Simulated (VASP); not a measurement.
# TiCo3 (P1) in VASP: notebook, part 2 of 2

VASP 6.6.1.

## (3) Single point, PBEsol, collinear spin, ferrimagnetic start

INCAR reads:

```
PREC = Accurate
ENCUT = 520
EDIFF = 1E-6
ISMEAR = 0
SIGMA = 0.1
LREAL = F
LASPH = T
NELM = 150
ALGO = Fast
ISIF = 2
LWAVE = F
LCHARG = F
ISPIN = 2
MAGMOM = -0.34 1.19 1.14 1.16
LORBIT = 11
LMAXMIX = 4
GGA = PS
NBANDS = 32
```

KPOINTS reads:

```
Automatic mesh
0
Gamma
  2 2 2
```

POSCAR reads:

```
TiCo3
1.0
    3.6591064345      0.0754268660     -0.0052925882
    0.0754268660      3.6456468905     -0.0024109302
   -0.0052925882     -0.0024109302      3.5996722567
Ti Co
1 3
Direct
    0.0075993681     -0.0237615617     -0.0192210298
    0.0298564329      0.4917147949      0.5033253057
    0.4901663622      0.0268329772      0.5525157989
    0.4890078737      0.5601020124      0.0495260390
```

Potentials or basis: VASP PAW PBE potentials, release 64 (Ti_sv, Co).

Started as:

```console
> cat potpaw_PBE.64/Ti_sv/POTCAR potpaw_PBE.64/Co/POTCAR > POTCAR
> mpirun -np 1 vasp_std > vasp.out
```

It took 2.4 min on 1 thread of Intel Xeon 8259CL, shared host; peak memory 0.18 GiB.

The run converged. Its results:

- Free energy: -31.9878 eV
- Pressure: -12.5 GPa
- Largest force: 2.149 eV/Å
- Net moment: 0.53 μB per cell
- Site moments: Ti -0.08; Co +0.15, +0.25, +0.22 μB
- Valence electrons inside the program's atomic spheres: Ti 10.41; Co 8.32, 8.33 (each value once)

Forces on the atoms (eV/Å):
```
Ti  -0.525  0.877  0.854
Co  -1.090  1.305  1.071
Co   0.711 -0.478 -0.978
Co   0.905 -1.705 -0.946
```

Stress tensor (GPa, compression positive):
```
-11.95  -5.15  -1.70
 -5.15 -14.13   0.01
 -1.70   0.01 -11.33
```

Levels at points of the mesh, in eV from the Fermi level:
Spin up:
| k point | band 17 | band 18 | band 19 | band 20 | band 21 | band 22 | band 23 | band 24 |
| --- | --- | --- | --- | --- | --- | --- | --- | --- |
| (0.00, 0.00, 0.00) | -0.08 | 0.19 | 0.29 | 0.36 | 1.45 | 1.74 | 2.53 | 2.92 |
| (0.50, 0.00, 0.00) | -0.85 | -0.73 | -0.49 | -0.29 | 0.31 | 1.15 | 1.30 | 1.66 |
| (0.00, 0.50, 0.00) | -0.89 | -0.80 | -0.59 | -0.24 | 0.17 | 0.92 | 1.11 | 1.49 |
| (0.50, 0.50, 0.00) | -1.29 | -1.12 | -0.83 | -0.60 | -0.44 | 1.22 | 1.34 | 1.54 |
| (0.00, 0.00, 0.50) | -0.94 | -0.74 | -0.51 | -0.24 | 0.19 | 0.65 | 1.06 | 1.45 |
| (0.50, 0.00, 0.50) | -1.15 | -1.12 | -0.90 | -0.63 | -0.47 | 1.22 | 1.49 | 1.69 |
| (0.00, 0.50, 0.50) | -1.14 | -1.09 | -0.78 | -0.59 | -0.39 | 1.51 | 1.56 | 1.60 |
| (0.50, 0.50, 0.50) | -0.43 | -0.06 | 0.04 | 0.09 | 0.18 | 0.61 | 0.77 | 1.72 |
Spin down:
| k point | band 15 | band 16 | band 17 | band 18 | band 19 | band 20 | band 21 | band 22 | band 23 | band 24 |
| --- | --- | --- | --- | --- | --- | --- | --- | --- | --- | --- |
| (0.00, 0.00, 0.00) | -0.26 | -0.03 | 0.24 | 0.36 | 0.48 | 0.56 | 1.53 | 1.81 | 2.52 | 2.91 |
| (0.50, 0.00, 0.00) | -1.43 | -0.82 | -0.68 | -0.51 | -0.30 | 0.08 | 0.51 | 1.18 | 1.31 | 1.74 |
| (0.00, 0.50, 0.00) | -1.16 | -1.05 | -0.74 | -0.64 | -0.32 | -0.02 | 0.31 | 0.94 | 1.16 | 1.63 |
| (0.50, 0.50, 0.00) | -1.67 | -1.28 | -1.05 | -0.81 | -0.61 | -0.47 | -0.29 | 1.27 | 1.41 | 1.66 |
| (0.00, 0.00, 0.50) | -1.06 | -0.94 | -0.79 | -0.57 | -0.28 | 0.01 | 0.37 | 0.67 | 1.10 | 1.56 |
| (0.50, 0.00, 0.50) | -1.66 | -1.39 | -0.92 | -0.79 | -0.71 | -0.46 | -0.34 | 1.28 | 1.54 | 1.74 |
| (0.00, 0.50, 0.50) | -1.72 | -1.00 | -0.91 | -0.85 | -0.55 | -0.35 | -0.18 | 1.51 | 1.65 | 1.70 |
| (0.50, 0.50, 0.50) | -0.98 | -0.81 | -0.37 | 0.11 | 0.20 | 0.26 | 0.30 | 0.68 | 0.78 | 1.82 |

Caveat: the k points lie up to 0.87 Å⁻¹ apart; the PAW data sets were made with another functional, which shifts forces and pressure a little.

## (4) Single point, PBEsol, collinear spin, ferrimagnetic start

INCAR reads:

```
SYSTEM = TiCo3
PREC = Accurate
ENCUT = 520
EDIFF = 1E-6
ISMEAR = 0
SIGMA = 0.1
LREAL = .FALSE.
LASPH = .TRUE.
NELM = 150
ALGO = Normal
ISIF = 2
LWAVE = .FALSE.
LCHARG = .FALSE.
ISPIN = 2
MAGMOM = -0.34 1.19 1.14 1.16
LORBIT = 11
LMAXMIX = 4
GGA = PS
NBANDS = 32
```

KPOINTS reads:

```
regular mesh
0
G
  4 4 4
  0 0 0
```

POSCAR is that of step 3.

Started as:

```console
> cat potpaw_PBE.64/Ti_sv/POTCAR potpaw_PBE.64/Co/POTCAR > POTCAR
> mpirun -np 1 vasp_std > vasp.out
```

Run time: 5.7 min. Hardware: 1 thread of Intel Xeon 8259CL, shared host; peak memory 0.22 GiB.

It converged, with:

| Quantity | Value |
| --- | --- |
| Free energy | -32.0176 eV |
| Pressure | -7.9 GPa |
| Largest force | 1.819 eV/Å |
| Net moment | 2.62 μB per cell |
| Site moments | Ti -0.36; Co +1.06, +1.00, +1.01 μB |
| Valence electrons inside the program's atomic spheres | Ti 10.43; Co 8.30, 8.31 (each value once) |

Forces in eV/Å, atoms in the order of the input:
```
Ti  -0.748  1.239  1.102
Co  -0.836  0.450  0.298
Co   0.706 -0.125 -1.107
Co   0.877 -1.563 -0.293
```

Stress tensor (GPa, compression positive):
```
-6.32 -5.64 -1.32
-5.64 -8.96 -1.28
-1.32 -1.28 -8.45
```

Levels at points of the mesh, in eV from the Fermi level:
Spin up:
```tsv
k point	band 19	band 20	band 21	band 22	band 23	band 24
(0.00, 0.00, 0.00)	-0.13	-0.07	1.52	1.77	2.73	3.12
(0.50, 0.00, 0.00)	-0.93	-0.73	-0.10	1.29	1.45	1.67
(0.00, 0.50, 0.00)	-1.02	-0.72	-0.24	1.12	1.23	1.56
(0.50, 0.50, 0.00)	-1.27	-0.95	-0.80	1.02	1.40	1.69
(0.00, 0.00, 0.50)	-0.95	-0.70	-0.20	0.86	1.19	1.50
(0.50, 0.00, 0.50)	-1.40	-1.05	-0.74	1.20	1.32	1.75
(0.00, 0.50, 0.50)	-1.15	-0.85	-0.78	1.31	1.40	1.71
(0.50, 0.50, 0.50)	-0.32	-0.15	0.30	0.69	0.90	1.66
```
Spin down:
```csv
k point,band 14,band 15,band 16,band 17,band 18,band 19,band 20,band 21,band 22,band 23
"(0.00, 0.00, 0.00)",-0.57,0.17,0.39,0.64,0.89,1.02,1.07,1.79,2.08,2.73
"(0.50, 0.00, 0.00)",-1.37,-1.06,-0.43,-0.29,-0.09,0.13,0.50,1.01,1.48,1.61
"(0.00, 0.50, 0.00)",-1.47,-0.79,-0.67,-0.33,-0.26,0.08,0.42,0.77,1.21,1.51
"(0.50, 0.50, 0.00)",-1.42,-1.35,-0.99,-0.64,-0.40,-0.20,-0.11,0.17,1.56,1.71
"(0.00, 0.00, 0.50)",-1.58,-0.68,-0.58,-0.41,-0.19,0.11,0.46,0.85,0.94,1.44
"(0.50, 0.00, 0.50)",-1.43,-1.31,-1.14,-0.52,-0.40,-0.29,-0.01,0.03,1.57,1.83
"(0.00, 0.50, 0.50)",-1.57,-1.36,-0.63,-0.54,-0.46,-0.16,0.03,0.30,1.80,1.94
"(0.50, 0.50, 0.50)",-0.78,-0.60,-0.47,-0.23,0.28,0.49,0.67,0.71,1.00,1.08
```

Caveat: the k points lie up to 0.44 Å⁻¹ apart; the PAW data sets were made with another functional, which shifts forces and pressure a little.

## (5) The runs side by side

| k mesh | gap on the mesh (eV) | pressure (GPa) | moment (μB) | largest force (eV/Å) |
| --- | --- | --- | --- | --- |
| 1 × 1 × 1 | - | -11.9 | 3.48 | 3.84 |
| 2 × 2 × 2 | none | -12.5 | 0.53 | 2.15 |
| 4 × 4 × 4 | none | -7.9 | 2.62 | 1.82 |

Alike in all rows: task single point; level PBEsol; potentials or basis VASP PAW PBE potentials, release 64 (Ti_sv, Co); spin collinear, ferrimagnetic start; cell as given; cutoff (eV) 520; smearing gaussian 0.1 eV.

Caveats: all runs use coarse meshes; the PAW data sets were made with another functional, which shifts forces and pressure a little.

Total energies depend on the potentials used, so only differences within one code and one set of settings carry meaning.
